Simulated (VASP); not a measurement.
Set up this calculation in VASP 6.6.1, as the native input.

```yaml
Task: relaxation of cell and atoms
Functional: PBE
Potentials_or_basis: VASP PAW PBE potentials, release 64 (Ga_d, N)
Cutoff: 600 eV
k_mesh: 12 × 12 × 6
Occupations: gaussian, width 0.02 eV
Spin: no spin polarisation
Target_pressure: 15 GPa
Dipole_correction: no
Further_INCAR_settings: ALGO = Normal; EDIFF = 1e-07; IBRION = 2; EDIFFG = -0.008; NSW = 70; ISIF = 3
```

The structure of GaN lies in POSCAR:

```
GaN
1.0
    3.1382686136      0.0000000000      0.0000000000
   -1.5691343068      2.7178203433      0.0000000000
    0.0000000000      0.0000000000      5.1128265640
Ga N
2 2
Direct
    0.6666666667      0.3333333333      0.4991927542
    0.3333333333      0.6666666667      0.9991927542
    0.6666666667      0.3333333333      0.8758072458
    0.3333333333      0.6666666667      0.3758072458
```

One way to write it, as run:

INCAR

```
  ALGO = Normal
  EDIFF = 1E-7
  EDIFFG = -0.008
  ENCUT = 600
  GGA = PE
  IBRION = 2
  ISIF = 3
  ISMEAR = 0
  LASPH = T
  LCHARG = F
  LREAL = F
  LWAVE = F
  NELM = 100
  NSW = 70
  PREC = Accurate
  PSTRESS = 150.0
  SIGMA = 0.02
```

KPOINTS

```
k-points
0
Gamma
  12 12 6
```

Potentials or basis: VASP PAW PBE potentials, release 64 (Ga_d, N).

Run with:

```sh
$ cat potpaw_PBE.64/Ga_d/POTCAR potpaw_PBE.64/N/POTCAR > POTCAR
$ mpirun -np 1 vasp_std > vasp.out
```

Results of the run:

```yaml
Relaxed_volume: 10.91 Å³/atom
Relaxed_cell: a = 3.139 Å, b = 3.139 Å, c = 5.114 Å, α = 90.00°, β = 90.00°, γ = 120.00°
Space_group_after_relaxing_to_0.1_Å: P6_3mc (No. 186)
Energy_change_on_relaxing_the_run_minimises_the_enthalpy: -0.9 meV/atom
Ionic_steps: 3
Pressure_after_relaxing: 15.0 GPa
Largest_force_after_relaxing: 0.003 eV/Å
Band_gap_on_the_k_mesh: 2.22 eV
```

Caveat: the cell is relaxed towards a set pressure, so the run minimises the enthalpy, not the energy.

Wall time 3.6 min on 1 thread of Oxide Virtual Turin-like Processor, with other jobs on the host, peak memory 0.2 GiB.
